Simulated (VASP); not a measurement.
# Ta2C (P1) in VASP: single point with BLYP

Aim: the single point of Ta2C with BLYP.

Program: VASP 6.6.1. These are calculated values, not measurements. Logs are shortened: lines on timing, memory, paths and dates and some standing lists are left out, and cuts for length are marked.

## (1) The cell of the first run

The typed cell holds 6 atoms: a = 5.379 Å, b = 3.157 Å, c = 5.878 Å, α = 104.65°, β = 62.00°, γ = 90.43°.

## (2) Single point, BLYP

Contents of INCAR:

```
SYSTEM = Ta2C
AGGAC    = 1.0          
AGGAX    = 1.0          
ALDAC    = 0.0          
ALDAX    = 1.0          
ALGO     = Normal         ! electronic algorithm
EDIFF    = 1E-6           ! SCF threshold, eV
ENCUT    = 600            ! plane-wave cutoff, eV
GGA      = B5             ! functional
GGA_COMPAT= .False.      
ISIF     = 2              ! what is computed and relaxed
ISMEAR   = -1             ! smearing method
LASPH    = .True.         ! aspherical terms in the spheres
LCHARG   = .True.         ! write CHGCAR
LELF     = .True.         ! ELF
LREAL    = .False.        ! projectors in reciprocal space
LVHAR    = .True.       
LWAVE    = .False.        ! write WAVECAR
NBANDS   = 35             ! bands
NELM     = 120            ! most SCF steps
PREC     = Accurate       ! precision mode
SIGMA    = 0.1            ! smearing width, eV
```

Contents of KPOINTS:

```
Automatic mesh
0
Gamma
  4 6 4
  0 0.5 0.5
```

Contents of POSCAR:

```
Ta2C
1.0
    4.6684090000      2.6717120000      0.0317920000
   -1.5886230000      2.7279800000      0.0354240000
    3.1256240000      0.0353390000      4.9779100000
Ta C
4 2
Direct
    0.0533120000      0.6472600000      0.2367720000
    0.5431220000      0.1178610000      0.2344970000
    0.4439300000      0.8933380000      0.7364920000
    0.9587270000      0.3608200000      0.7379760000
    0.9872180000      0.0113730000      0.9979650000
    0.4995560000      0.4946400000      0.0015150000
```

Potentials or basis: VASP PAW PBE potentials, release 64 (Ta_pv, C).

Command:

```sh
> cat potpaw_PBE.64/Ta_pv/POTCAR potpaw_PBE.64/C/POTCAR > POTCAR
> mpirun -np 1 vasp_std > vasp.out
```

OUTCAR:

```text
SYSTEM = Ta2C
   EDIFF = 1E-6
   ENCUT = 600
   GGA = B5
   ISIF = 2
   ISMEAR = -1
   LASPH = .True.
   LREAL = .False.
   NELM = 120
   PREC = Accurate

 ion  position               nearest neighbor table
   1  0.053  0.647  0.237-   6 2.11   5 2.17   5 2.27   3 3.00   2 3.01   4 3.04   3 3.08   4 3.11
                             4 3.12   2 3.12   3 3.13   2 3.14   2 3.21
   2  0.543  0.118  0.234-   5 2.10   6 2.12   6 2.18   1 3.01   3 3.01   4 3.01   4 3.06   4 3.11
                             1 3.12   3 3.13   1 3.14   3 3.14   1 3.21
   3  0.444  0.893  0.736-   5 2.17   6 2.25   6 2.35   1 3.00   4 3.00   2 3.01   1 3.08   4 3.09
                             2 3.13   4 3.13   1 3.13   2 3.14   4 3.25
   4  0.959  0.361  0.738-   5 2.16   6 2.18   5 2.28   3 3.00   2 3.01   1 3.04   2 3.06   3 3.09
                             2 3.11   1 3.11   1 3.12   3 3.13   3 3.25
   5  0.987  0.011  0.998-   2 2.10   4 2.16   1 2.17   3 2.17   1 2.27   4 2.28
   6  0.500  0.495  0.002-   1 2.11   2 2.12   2 2.18   4 2.18   3 2.25   3 2.35

  LATTYP: Found a triclinic cell.
 ALAT       =     5.8847148276
 B/A-ratio  =     0.9140544129
 C/A-ratio  =     0.5364800786
 COS(alpha) =     0.0074692271
 COS(beta)  =     0.2907162648
 COS(gamma) =     0.4490983545

  Lattice vectors:

 A1 = (   3.1314080000,  -0.0916070000,  -4.9815420000)
 A2 = (   4.6684090000,   2.6717120000,   0.0317920000)
 A3 = (   1.5886230000,  -2.7279800000,  -0.0354240000)

Analysis of symmetry for initial positions (statically):
=====================================================================
 Subroutine PRICEL returns:
 Original cell was already a primitive cell.

 Routine SETGRP: Setting up the symmetry group for a
 triclinic supercell.

 Subroutine GETGRP returns: Found  1 space group operations
 (whereof  1 operations were pure point group operations)
 out of a pool of  2 trial point group operations.

The static configuration has the point symmetry C_1 .

Analysis of symmetry for dynamics (positions and initial velocities):
=====================================================================
 Subroutine PRICEL returns:
 Original cell was already a primitive cell.

 Routine SETGRP: Setting up the symmetry group for a
 triclinic supercell.

 Subroutine GETGRP returns: Found  1 space group operations
 (whereof  1 operations were pure point group operations)
 out of a pool of  2 trial point group operations.

The dynamic configuration has the point symmetry C_1 .

 Subroutine INISYM returns: Found  1 space group operations
[... 107 lines left out ...]
   EDIFFG = 0.1E-04   stopping-criterion for IOM
   NSW    =      0    number of steps for IOM
   IBRION =     -1    ionic relax: 0-MD 1-quasi-New 2-CG
   NFREE  =      0    steps in history (QN), initial steepest desc. (CG)
   ISIF   =      2    stress and relaxation
   ISYM   =      2    0-nonsym 1-usesym 2-fastsym
   POTIM  = 0.5000    time-step for ionic-motion
   TEBEG  =    0.0;   TEEND  =   0.0 temperature during run
   PSTRESS=    0.0 pullay stress
   NELECT =      52.0000    total number of electrons
   NUPDOWN=      -1.0000    fix difference up-down
   EMIN   =  10.00;   EMAX   =-10.00  energy-range for DOS
   EFERMI =   0.00;   METHOD = LEGACY
   ISMEAR =    -1;   SIGMA  =   0.10  broadening in eV -4-tet -1-fermi 0-gaus
   EFERMI_NEDOS =   21; number of points for ismear=-14 and -15
   IALGO  =     38    algorithm
   IMIX   =      4    mixing-type and parameters
     AMIX     =   0.40;   BMIX     =  1.00
     AMIX_MAG =   1.60;   BMIX_MAG =  1.00
  volume/ion in A,a.u.               =      14.09        95.08
  Fermi-wavevector in a.u.,A,eV,Ry     =   1.392263  2.630995 26.373475  1.938396
  Thomas-Fermi vector in A             =   2.516022
   LORBIT       =      0    0 simple, 1 ext, 2 COOP (PROOUT), +10 PAW based schemes
   GGA     = B5    functional components
   LHFCALC =     F    Hartree Fock is set to
   AEXX    =    0.0000 exact exchange contribution
   IVDW    =     0    specifies the selected vdW correction
   LEPSILON=     F    determine dielectric tensor
   LRPA    =     F    only Hartree local field effects (RPA)
 non-spin polarized calculation
  energy-cutoff  :      600.00
  volume of cell :       84.54
 maximum number of plane-waves:      2836
 NGX is ok and might be reduce to    48
   NGX = 21   NGY = 13   NGZ = 23

 number of electron      52.0000001 magnetization

 Free energy of the ion-electron system (eV)
  ---------------------------------------------------
  ext. energy  EPLUGINS =         0.00000000
  ---------------------------------------------------
  free energy    TOTEN  =       -61.29283293 eV

  energy without entropy =      -61.23924867  energy(sigma->0) =      -61.26604080

 E-fermi :   6.8882     XC(G=0): -11.9903

 val. band max:        6.8780342663   @ k =   0.5000  -0.0833   0.1250
 cond. band min:       6.9621092931   @ k =   0.0000   0.0833   0.3750
 fundamental gap:      0.0840750268
 Fermi energy:         6.8882414988

 k-point     1 :      -0.0000    0.0833    0.1250
  band No.  band energies     occupation
      1     -27.8666      2.00000
      2     -27.8305      2.00000
      3     -27.7722      2.00000
      4     -27.4591      2.00000
      5     -27.3794      2.00000
      6     -27.3237      2.00000
[... 901 lines left out ...]
     34      10.4232      0.00000
     35      10.6686      0.00000

 [... further k-points ...]

------------------------ aborting loop because EDIFF is reached ----------------------------------------

  FORCE on cell =-STRESS in cart. coord.  units (eV):
  Direction    XX          YY          ZZ          XY          YZ          ZX
  --------------------------------------------------------------------------------------
  -------------------------------------------------------------------------------------
  Total        6.4805571      4.8164022      5.1141294      1.3209113     -3.2481871     -1.1089087
  in kB      122.8170746     91.2786381     96.9210522     25.0334121    -61.5584161    -21.0156188
  external PRESSURE =     103.6722550 kB  Pullay stress =       0.0000000 kB

 VOLUME and BASIS-vectors are now :
 -----------------------------------------------------------------------------
  energy-cutoff  :      600.00
  volume of cell :       84.54
      direct lattice vectors                 reciprocal lattice vectors
     4.668409000  2.671712000  0.031792000     0.160614225  0.094851061 -0.101522852
    -1.588623000  2.727980000  0.035424000    -0.157302569  0.273710042  0.096826991
     3.125624000  0.035339000  4.977910000     0.000093621 -0.002553564  0.200846864

 POSITION                                       TOTAL-FORCE (eV/Angst)
 -----------------------------------------------------------------------------------
     -0.03931      1.91651      1.20325        -0.585864     -1.281346      1.375303
      3.08123      1.78087      1.18875         0.220651     -0.100947      1.570705
      2.95527      3.64909      3.71195         1.400457      0.162043     -0.380296
      6.20916      3.57183      3.71684        -0.901323      0.479441     -0.487242
      7.70993      2.70385      4.99957         0.718353      0.236290     -0.590176
      1.55107      2.68409      0.04095        -0.852274      0.504519     -1.488294
 -----------------------------------------------------------------------------------
    total drift:                                0.000048     -0.000028      0.000058

  FREE ENERGIE OF THE ION-ELECTRON SYSTEM (eV)
  ---------------------------------------------------
  free  energy   TOTEN  =       -61.2928329313 eV

  energy  without entropy=      -61.2392486731  energy(sigma->0) =      -61.26604080
```

Run time: 5 min. Hardware: 1 thread of Intel Xeon Platinum 8375C at 2.90GHz (Ice Lake), shared host; peak memory 0.32 GiB.

Results:

| Item | Value |
| --- | --- |
| Free energy | -61.2928 eV |
| Pressure | 10.4 GPa |
| Largest force | 1.969 eV/Å |
| Band gap on the k mesh | zero (bands 26 and 27 overlap by 0.21 eV) |

Forces in eV/Å, atoms in the order of the input:
```
Ta  -0.586 -1.281  1.375
Ta   0.221 -0.101  1.571
Ta   1.400  0.162 -0.380
Ta  -0.901  0.479 -0.487
C    0.718  0.236 -0.590
C   -0.852  0.505 -1.488
```

Caveat: the cell stands under pressure; the PAW data sets were made with another functional, which shifts forces and pressure a little; spin-orbit coupling is left out, which moves the levels of the heavy elements.
